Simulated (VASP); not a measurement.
# MgSe (an interface model) in VASP: a series of runs, part 2 of 2

VASP 6.6.1.

### 3 Single point, PBEsol

The input, INCAR:

```
SYSTEM = MgSe
  ALGO = Normal
  EDIFF = 1E-6
  ENCUT = 520
  GGA = PS
  GGA_COMPAT = .False.
  ISIF = 2
  ISMEAR = 0
  LASPH = .True.
  LCHARG = .False.
  LREAL = .False.
  LWAVE = .False.
  NBANDS = 46
  NELM = 120
  PREC = Accurate
  SIGMA = 0.03
```

The input, KPOINTS:

```
k-points
0
Gamma
  9 9 1
  0 0 0
```

The input, POSCAR:

```
MgSe
1.0
    4.1979968525      0.0000000288      0.0000000000
   -2.0989984512      3.6355719048      0.0000000000
    0.0000000000      0.0000000000     27.4212019260
Mg Se
8 8
Direct
    0.0000000000      0.0000000000      0.0000156485
    0.3333333333      0.6666666667      0.1244966091
    0.6666666667      0.3333333333      0.2496815461
    0.0000000000      0.0000000000      0.3748311081
    0.3333333333      0.6666666667      0.4999608534
    0.6666666667      0.3333333333      0.6250867304
    0.0000000000      0.0000000000      0.7502228417
    0.3333333333      0.6666666667      0.8754671573
    0.0000000000      0.0000000000      0.0937043158
    0.3333333333      0.6666666667      0.2183640097
    0.6666666667      0.3333333333      0.3435347042
    0.0000000000      0.0000000000      0.4686750433
    0.3333333333      0.6666666667      0.5938014680
    0.6666666667      0.3333333333      0.7189306097
    0.0000000000      0.0000000000      0.8440772491
    0.3333333333      0.6666666667      0.9691497963
```

Potentials or basis: VASP PAW PBE potentials, release 64 (Mg, Se).

On the command line:

```
> cat potpaw_PBE.64/Mg/POTCAR potpaw_PBE.64/Se/POTCAR > POTCAR
> mpirun -np 1 vasp_std > vasp.out
```

OUTCAR:

```text
SYSTEM = MgSe
   EDIFF = 1E-6
   ENCUT = 520
   GGA = PS
   ISIF = 2
   ISMEAR = 0
   LASPH = .True.
   LREAL = .False.
   NELM = 120
   PREC = Accurate

 ion  position               nearest neighbor table
   1  0.000  0.000  0.000-  16 2.57  16 2.57  16 2.57   9 2.57
   2  0.333  0.667  0.124-   9 2.57   9 2.57   9 2.57  10 2.57
   3  0.667  0.333  0.250-  10 2.57  10 2.57  10 2.57  11 2.57
   4  0.000  0.000  0.375-  11 2.57  11 2.57  11 2.57  12 2.57
   5  0.333  0.667  0.500-  12 2.57  12 2.57  12 2.57  13 2.57
   6  0.667  0.333  0.625-  13 2.57  13 2.57  13 2.57  14 2.57
[... 8 lines left out ...]
  15  0.000  0.000  0.844-   8 2.57   8 2.57   8 2.57   7 2.57
  16  0.333  0.667  0.969-   1 2.57   1 2.57   1 2.57   8 2.57

  LATTYP: Found a hexagonal cell.
 ALAT       =     4.1979968525
 C/A-ratio  =     6.5319729598

  Lattice vectors:

 A1 = (   4.1979968525,   0.0000000288,   0.0000000000)
 A2 = (  -2.0989984512,   3.6355719048,   0.0000000000)
 A3 = (   0.0000000000,   0.0000000000,  27.4212019260)

Analysis of symmetry for initial positions (statically):
=====================================================================
 Subroutine PRICEL returns:
 Original cell was already a primitive cell.

 Routine SETGRP: Setting up the symmetry group for a
 hexagonal supercell.

 Subroutine GETGRP returns: Found  6 space group operations
 (whereof  6 operations were pure point group operations)
 out of a pool of 24 trial point group operations.

The static configuration has the point symmetry C_3v.

Analysis of symmetry for dynamics (positions and initial velocities):
=====================================================================
 Subroutine PRICEL returns:
 Original cell was already a primitive cell.

[... 143 lines left out ...]
  volume/ion in A,a.u.               =      26.16       176.51
  Fermi-wavevector in a.u.,A,eV,Ry     =   0.875456  1.654372 10.427823  0.766423
  Thomas-Fermi vector in A             =   1.995129
   LORBIT       =      0    0 simple, 1 ext, 2 COOP (PROOUT), +10 PAW based schemes
   GGA     = PS    functional components
   LHFCALC =     F    Hartree Fock is set to
   AEXX    =    0.0000 exact exchange contribution
   IVDW    =     0    specifies the selected vdW correction
   LEPSILON=     F    determine dielectric tensor
   LRPA    =     F    only Hartree local field effects (RPA)
 non-spin polarized calculation
 Gauss-broadening in eV      SIGMA  =   0.03
  energy-cutoff  :      520.00
  volume of cell :      418.51
 maximum number of plane-waves:     11299
 NGX is ok and might be reduce to    32
   NGX = 15   NGY = 15   NGZ =101

 number of electron      64.0000000 magnetization

 Free energy of the ion-electron system (eV)
  ---------------------------------------------------
  ext. energy  EPLUGINS =         0.00000000
  ---------------------------------------------------
  free energy    TOTEN  =       -64.06842739 eV

  energy without entropy =      -64.06842739  energy(sigma->0) =      -64.06842739

 E-fermi :   0.7945     XC(G=0):  -8.3713

 val. band max:        0.6261230620   @ k =   0.0000   0.0000   0.0000
 cond. band min:       3.1484806631   @ k =   0.0000   0.0000   0.0000
 fundamental gap:      2.5223576011
 Fermi energy:         0.7945337404

 k-point     1 :       0.0000    0.0000    0.0000
  band No.  band energies     occupation
      1     -11.0436      2.00000
      2     -10.9638      2.00000
      3     -10.9457      2.00000
      4     -10.7673      2.00000
      5     -10.7655      2.00000
      6     -10.5656      2.00000
[... 553 lines left out ...]
     43       6.9698      0.00000
     44       6.9780      0.00000
 [bands above 44 left out]

------------------------ aborting loop because EDIFF is reached ----------------------------------------

  FORCE on cell =-STRESS in cart. coord.  units (eV):
  Direction    XX          YY          ZZ          XY          YZ          ZX
  --------------------------------------------------------------------------------------
  -------------------------------------------------------------------------------------
  Total        0.1109429      0.1109429     -0.2066349     -0.0000000      0.0000000     -0.0000000
  in kB        0.4247258      0.4247258     -0.7910665     -0.0000000      0.0000000     -0.0000000
  external PRESSURE =       0.0194617 kB  Pullay stress =       0.0000000 kB

 VOLUME and BASIS-vectors are now :
 -----------------------------------------------------------------------------
  energy-cutoff  :      520.00
  volume of cell :      418.51
      direct lattice vectors                 reciprocal lattice vectors
     4.197996853  0.000000029  0.000000000     0.238208848  0.137529945  0.000000000
    -2.098998451  3.635571905  0.000000000    -0.000000002  0.275059887  0.000000000
     0.000000000  0.000000000 27.421201926     0.000000000  0.000000000  0.036468132

 POSITION                                       TOTAL-FORCE (eV/Angst)
 -----------------------------------------------------------------------------------
      0.00000      0.00000      0.00043         0.000000     -0.000000      0.000377
     -0.00000      2.42371      3.41385         0.000000     -0.000000      0.002435
      2.09900      1.21186      6.84657         0.000000     -0.000000     -0.004836
      0.00000      0.00000     10.27832         0.000000     -0.000000     -0.005030
     -0.00000      2.42371     13.70953         0.000000     -0.000000     -0.004427
      2.09900      1.21186     17.14063         0.000000     -0.000000     -0.003938
[... 8 lines left out ...]
      0.00000      0.00000     23.14561        -0.000000     -0.000000      0.005269
     -0.00000      2.42371     26.57525         0.000000     -0.000000     -0.002415
 -----------------------------------------------------------------------------------
    total drift:                               -0.000000     -0.000000      0.001374

  FREE ENERGIE OF THE ION-ELECTRON SYSTEM (eV)
  ---------------------------------------------------
  free  energy   TOTEN  =       -64.0684273933 eV

  energy  without entropy=      -64.0684273933  energy(sigma->0) =      -64.06842739
```

Wall time 4.6 min (1 thread of Intel Xeon 8481C, shared host); peak memory 0.59 GiB.

Results:

```
Free energy            : -64.0684 eV
Pressure               : 0.0 GPa
Largest force          : 0.007 eV/Å
Band gap on the k mesh : 2.52 eV
```

Forces on the atoms (eV/Å):
```
Mg   0.000  0.000  0.000
Mg   0.000  0.000  0.002
Mg   0.000  0.000 -0.005
Mg   0.000  0.000 -0.005
Mg   0.000  0.000 -0.004
Mg   0.000  0.000 -0.004
Mg   0.000  0.000 -0.004
Mg   0.000  0.000 -0.007
Se   0.000  0.000  0.000
Se   0.000  0.000  0.006
Se   0.000  0.000  0.004
Se   0.000  0.000  0.004
Se   0.000  0.000  0.004
Se   0.000  0.000  0.005
Se   0.000  0.000  0.005
Se   0.000  0.000 -0.002
```

Caveat: the PAW data sets were made with another functional, which shifts forces and pressure a little.
